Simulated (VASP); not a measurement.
# Ag in VASP: single point with LDA

Aim: the single point of Ag with LDA.

Everything below comes from runs of VASP 6.6.1. Logs are shortened: lines on timing, memory, paths and dates and some standing lists are left out, and cuts for length are marked.

### 1 The cell of the first run

The cell holds a slab with vacuum, 10 atoms: a = 2.889 Å, b = 2.889 Å, c = 35.231 Å, α = 90.00°, β = 90.00°, γ = 60.00°.

### 2 Single point, LDA

Contents of INCAR:

```
SYSTEM = Ag
PREC = Accurate
ENCUT = 400
EDIFF = 1E-6
ISMEAR = 0
SIGMA = 0.1
LREAL = .FALSE.
LASPH = .TRUE.
NELM = 120
ALGO = Normal
ISIF = 2
LWAVE = .FALSE.
LCHARG = .FALSE.
LDIPOL = .TRUE.
IDIPOL = 3
DIPOL = 0.5 0.5 0.500
NBANDS = 66
GGA_COMPAT = .FALSE.
NELMDL = -8
```

Contents of KPOINTS:

```
Automatic mesh
0
G
  16 16 1
  0 0 0
```

Contents of POSCAR:

```
Ag
1.0
    2.8892382846      0.0000000015      0.0000000000
    1.4446191411      2.5021537528      0.0000000000
    0.0000000000      0.0000000000     35.2314790000
Ag
10
Direct
    1.0000000000      1.0000000000      0.2121340000
    0.3333333333      0.3333333333      0.2757090000
    0.6666666667      0.6666666667      0.3396310000
    0.0000000000      1.0000000000      0.4037130000
    0.3333333333      0.3333333333      0.4679620000
    0.6666666667      0.6666666667      0.5320380000
    1.0000000000      0.0000000000      0.5962870000
    0.3333333333      0.3333333333      0.6603690000
    0.6666666667      0.6666666667      0.7242910000
    0.0000000000      0.0000000000      0.7878660000
```

Potentials or basis: VASP PAW LDA potentials, release 64 (Ag).

Run with:

```bash
cat potpaw_LDA.64/Ag/POTCAR > POTCAR
mpirun -np 1 vasp_std > vasp.out
```

OUTCAR:

```text
SYSTEM = Ag
   PREC = Accurate
   ENCUT = 400
   EDIFF = 1E-6
   ISMEAR = 0
   LREAL = .FALSE.
   LASPH = .TRUE.
   NELM = 120
   ISIF = 2
   NELMDL = -8

 ion  position               nearest neighbor table
   1  0.000  0.000  0.212-   2 2.79   2 2.79   2 2.79
   2  0.333  0.333  0.276-   1 2.79   1 2.79   1 2.79   3 2.80   3 2.80   3 2.80
   3  0.667  0.667  0.340-   2 2.80   2 2.80   2 2.80   4 2.81   4 2.81   4 2.81
   4  0.000  0.000  0.404-   3 2.81   3 2.81   3 2.81   5 2.81   5 2.81   5 2.81
   5  0.333  0.333  0.468-   6 2.81   6 2.81   6 2.81   4 2.81   4 2.81   4 2.81
   6  0.667  0.667  0.532-   5 2.81   5 2.81   5 2.81   7 2.81   7 2.81   7 2.81
   7  0.000  0.000  0.596-   8 2.81   8 2.81   8 2.81   6 2.81   6 2.81   6 2.81
   8  0.333  0.333  0.660-   9 2.80   9 2.80   9 2.80   7 2.81   7 2.81   7 2.81
   9  0.667  0.667  0.724-  10 2.79  10 2.79  10 2.79   8 2.80   8 2.80   8 2.80
  10  0.000  0.000  0.788-   9 2.79   9 2.79   9 2.79

  LATTYP: Found a hexagonal cell.
 ALAT       =     2.8892382846
 C/A-ratio  =    12.1940371575

  Lattice vectors:

 A1 = (  -1.4446191411,  -2.5021537528,   0.0000000000)
 A2 = (   2.8892382846,   0.0000000015,   0.0000000000)
 A3 = (   0.0000000000,   0.0000000000,  35.2314790000)

Analysis of symmetry for initial positions (statically):
=====================================================================
 Subroutine PRICEL returns:
 Original cell was already a primitive cell.

 Routine SETGRP: Setting up the symmetry group for a
 hexagonal supercell.

 Subroutine GETGRP returns: Found 12 space group operations
 (whereof 12 operations were pure point group operations)
 out of a pool of 24 trial point group operations.

The static configuration has the point symmetry D_3d.

Analysis of symmetry for dynamics (positions and initial velocities):
=====================================================================
 Subroutine PRICEL returns:
 Original cell was already a primitive cell.

 Routine SETGRP: Setting up the symmetry group for a
 hexagonal supercell.

 Subroutine GETGRP returns: Found 12 space group operations
 (whereof 12 operations were pure point group operations)
 out of a pool of 24 trial point group operations.

The dynamic configuration has the point symmetry D_3d.

 Subroutine INISYM returns: Found 12 space group operations
 (whereof 12 operations are pure point group operations),
 and found     1 'primitive' translations

----------------------------------------------------------------------------------------

                                     Primitive cell

  volume of cell :     254.6996

  direct lattice vectors                    reciprocal lattice vectors
     2.889238285  0.000000001  0.000000000     0.346111986 -0.199827848  0.000000000
     1.444619141  2.502153753  0.000000000    -0.000000000  0.399655696  0.000000000
     0.000000000  0.000000000 35.231479000     0.000000000  0.000000000  0.028383708

  length of vectors
     2.889238285  2.889238285 35.231479000     0.399655696  0.399655696  0.028383708

  position of ions in fractional coordinates (direct lattice)
     0.000000000  0.000000000  0.212134000
     0.333333333  0.333333333  0.275709000
     0.666666667  0.666666667  0.339631000
     0.000000000  0.000000000  0.403713000
     0.333333333  0.333333333  0.467962000
     0.666666667  0.666666667  0.532038000
     0.000000000  0.000000000  0.596287000
     0.333333333  0.333333333  0.660369000
     0.666666667  0.666666667  0.724291000
     0.000000000  0.000000000  0.787866000

  ion indices of the primitive-cell ions
   primitive index   ion index
                 1           1
                 2           2
                 3           3
                 4           4
                 5           5
                 6           6
                 7           7
                 8           8
                 9           9
                10          10

----------------------------------------------------------------------------------------

 KPOINTS: Automatic mesh

Automatic generation of k-mesh.
 Grid dimensions read from file:
 generate k-points for:   16   16    1

 Generating k-lattice:

  Cartesian coordinates                     Fractional coordinates (reciprocal lattice)
     0.021631999 -0.012489240  0.000000000     0.062500000  0.000000000  0.000000000
    -0.000000000  0.024978481  0.000000000    -0.000000000  0.062500000  0.000000000
     0.000000000  0.000000000  0.028383708     0.000000000  0.000000000  1.000000000

  Length of vectors
     0.024978481  0.024978481  0.028383708

  Shift w.r.t. Gamma in fractional coordinates (k-lattice)
     0.000000000  0.000000000  0.000000000

 Subroutine IBZKPT returns following result:
 ===========================================

 Found     30 irreducible k-points:

 Following reciprocal coordinates:
            Coordinates               Weight
  0.000000  0.000000  0.000000      1.000000
  0.062500 -0.000000  0.000000      6.000000
  0.125000 -0.000000  0.000000      6.000000
  0.187500 -0.000000  0.000000      6.000000
  0.250000 -0.000000  0.000000      6.000000
  0.312500  0.000000  0.000000      6.000000
[... 16 lines left out ...]
  0.375000  0.187500  0.000000      6.000000
  0.437500  0.187500  0.000000     12.000000
 [... further k-points ...]
   k-points           NKPTS =     30   k-points in BZ     NKDIM =     30   number of bands    NBANDS=     66
   number of dos      NEDOS =    301   number of ions     NIONS =     10
   total plane-waves  NPLWV =  96000
   dimension x,y,z NGX =    20 NGY =   20 NGZ =  240
   dimension x,y,z NGXF=    40 NGYF=   40 NGZF=  480
   ions per type =              10
   NGX,Y,Z   is equivalent  to a cutoff of  11.51, 11.51, 11.32 a.u.
   NGXF,Y,Z  is equivalent  to a cutoff of  23.02, 23.02, 22.65 a.u.
 SYSTEM =  Ag
   PREC   = accura    normal or accurate (medium, high low for compatibility)
   ISTART =      0    job   : 0-new  1-cont  2-samecut
   ICHARG =      2    charge: 1-file 2-atom 10-const
   ISPIN  =      1    spin polarized calculation?
   LNONCOLLINEAR =      F non collinear calculations
   LSORBIT =      F    spin-orbit coupling
   LASPH  =      T    aspherical Exc in radial PAW
   ENCUT  =  400.0 eV  29.40 Ry    5.42 a.u.   4.71  4.71 57.45*2*pi/ulx,y,z
   NELM   =    120;   NELMIN=  2; NELMDL= -8     # of ELM steps
   EDIFF  = 0.1E-05   stopping-criterion for ELM
   LREAL  =      F    real-space projection
   EDIFFG = 0.1E-04   stopping-criterion for IOM
   NSW    =      0    number of steps for IOM
   IBRION =     -1    ionic relax: 0-MD 1-quasi-New 2-CG
   NFREE  =      0    steps in history (QN), initial steepest desc. (CG)
   ISIF   =      2    stress and relaxation
   ISYM   =      2    0-nonsym 1-usesym 2-fastsym
   POTIM  = 0.5000    time-step for ionic-motion
   TEBEG  =    0.0;   TEEND  =   0.0 temperature during run
   PSTRESS=    0.0 pullay stress
   NELECT =     110.0000    total number of electrons
   NUPDOWN=      -1.0000    fix difference up-down
   EMIN   =  10.00;   EMAX   =-10.00  energy-range for DOS
   EFERMI =   0.00;   METHOD = LEGACY
   ISMEAR =     0;   SIGMA  =   0.10  broadening in eV -4-tet -1-fermi 0-gaus
   EFERMI_NEDOS =   21; number of points for ismear=-14 and -15
   IALGO  =     38    algorithm
   IMIX   =      4    mixing-type and parameters
     AMIX     =   0.40;   BMIX     =  1.00
     AMIX_MAG =   1.60;   BMIX_MAG =  1.00
  volume/ion in A,a.u.               =      25.47       171.88
  Fermi-wavevector in a.u.,A,eV,Ry     =   1.237456  2.338452 20.834554  1.531297
  Thomas-Fermi vector in A             =   2.372022
   LORBIT       =      0    0 simple, 1 ext, 2 COOP (PROOUT), +10 PAW based schemes
   GGA     = CA    functional components
   LHFCALC =     F    Hartree Fock is set to
   AEXX    =    0.0000 exact exchange contribution
   IVDW    =     0    specifies the selected vdW correction
   LEPSILON=     F    determine dielectric tensor
   LRPA    =     F    only Hartree local field effects (RPA)
 non-spin polarized calculation
 Gauss-broadening in eV      SIGMA  =   0.10
  energy-cutoff  :      400.00
  volume of cell :      254.70
 maximum number of plane-waves:      4669
   NGX =  9   NGY =  9   NGZ =115

 dipolmoment           0.000000      0.000000      0.000000 electrons x Angstroem

 number of electron     110.0000005 magnetization

 dipolmoment           0.000000      0.000000     -0.000000 electrons x Angstroem

 Free energy of the ion-electron system (eV)
  ---------------------------------------------------
  ext. energy  EPLUGINS =         0.00000000
  ---------------------------------------------------
  free energy    TOTEN  =       -36.71314473 eV

  energy without entropy =      -36.69995853  energy(sigma->0) =      -36.70655163

 E-fermi :   4.0056     XC(G=0):  -8.7366

 val. band max:        3.9820831019   @ k =   0.5000   0.0625   0.0000
 cond. band min:       4.0339323236   @ k =   0.2500  -0.0000   0.0000
 fundamental gap:      0.0518492217
 Fermi energy:         4.0055720146

 k-point     1 :       0.0000    0.0000    0.0000
  band No.  band energies     occupation
      1      -4.1589      2.00000
      2      -3.9278      2.00000
      3      -3.5586      2.00000
      4      -3.1131      2.00000
      5      -2.7241      2.00000
      6      -2.7151      2.00000
[... 58 lines left out ...]
     65       9.4911      0.00000
     66      10.7291      0.00000

 k-point     2 :       0.0625   -0.0000    0.0000
  band No.  band energies     occupation
      1      -4.0511      2.00000
      2      -3.8226      2.00000
      3      -3.4572      2.00000
      4      -3.0151      2.00000
      5      -2.6467      2.00000
      6      -2.6344      2.00000
[... 1576 lines left out ...]
     65      11.0390      0.00000
     66      11.4881      0.00000

 [... further k-points ...]

------------------------ aborting loop because EDIFF is reached ----------------------------------------

 vacuum level on the upper side and lower side of the slab       (xc-potential included)        -0.147        -0.147

  FORCE on cell =-STRESS in cart. coord.  units (eV):
  Direction    XX          YY          ZZ          XY          YZ          ZX
  --------------------------------------------------------------------------------------
  -------------------------------------------------------------------------------------
  Total       -5.1932732     -5.1932732     -0.2637903     -0.0000000     -0.0000000     -0.0000000
  in kB      -32.6680737    -32.6680737     -1.6593619     -0.0000000     -0.0000000     -0.0000000
  external PRESSURE =     -22.3318364 kB  Pullay stress =       0.0000000 kB

 VOLUME and BASIS-vectors are now :
 -----------------------------------------------------------------------------
  energy-cutoff  :      400.00
  volume of cell :      254.70
      direct lattice vectors                 reciprocal lattice vectors
     2.889238285  0.000000001  0.000000000     0.346111986 -0.199827848  0.000000000
     1.444619141  2.502153753  0.000000000    -0.000000000  0.399655696  0.000000000
     0.000000000  0.000000000 35.231479000     0.000000000  0.000000000  0.028383708

 POSITION                                       TOTAL-FORCE (eV/Angst)
 -----------------------------------------------------------------------------------
      0.00000      0.00000      7.47379        -0.000000      0.000000     -0.009711
      1.44462      0.83405      9.71364         0.000000      0.000000     -0.000771
      2.88924      1.66810     11.96570         0.000000     -0.000000     -0.000411
      0.00000      0.00000     14.22341         0.000000      0.000000     -0.000147
      1.44462      0.83405     16.48699         0.000000      0.000000      0.000572
      2.88924      1.66810     18.74449        -0.000000     -0.000000     -0.000572
      0.00000      0.00000     21.00807        -0.000000      0.000000      0.000147
      1.44462      0.83405     23.26578        -0.000000     -0.000000      0.000411
      2.88924      1.66810     25.51784        -0.000000     -0.000000      0.000771
      0.00000      0.00000     27.75768         0.000000      0.000000      0.009711
 -----------------------------------------------------------------------------------
    total drift:                                0.000000      0.000000     -0.000000

  FREE ENERGIE OF THE ION-ELECTRON SYSTEM (eV)
  ---------------------------------------------------
  free  energy   TOTEN  =       -36.7131447273 eV

  energy  without entropy=      -36.6999585265  energy(sigma->0) =      -36.70655163

 vacuum level on the upper side and lower side of the slab         8.601         8.601
```

It took 16 min on 1 thread of Oxide Virtual Turin-like, shared host; peak memory 0.34 GiB.

What came out:

| Item | Value |
| --- | --- |
| Free energy | -36.7131 eV |
| Largest force | 0.010 eV/Å |
| Band gap on the k mesh | zero (bands 55 and 56 overlap by 6.28 eV) |

Forces on the atoms (eV/Å):
```
Ag   0.000  0.000 -0.010
Ag   0.000  0.000 -0.001
Ag   0.000  0.000  0.000
Ag   0.000  0.000  0.000
Ag   0.000  0.000  0.001
Ag   0.000  0.000 -0.001
Ag   0.000  0.000  0.000
Ag   0.000  0.000  0.000
Ag   0.000  0.000  0.001
Ag   0.000  0.000  0.010
```

Levels at points of the mesh, in eV from the Fermi level:
```
           k point  band 53  band 54  band 55  band 56  band 57  band 58  band 59  band 60
(0.00, 0.00, 0.00)    -3.20    -3.05    -3.05    -2.98    -2.98    -2.41    -1.31    -0.20
(0.50, 0.00, 0.00)     0.18     0.52     0.78     0.98     1.14     1.29     1.42     1.44
```

The gap in the log of VASP goes by the Fermi energy; the results here count the filled bands.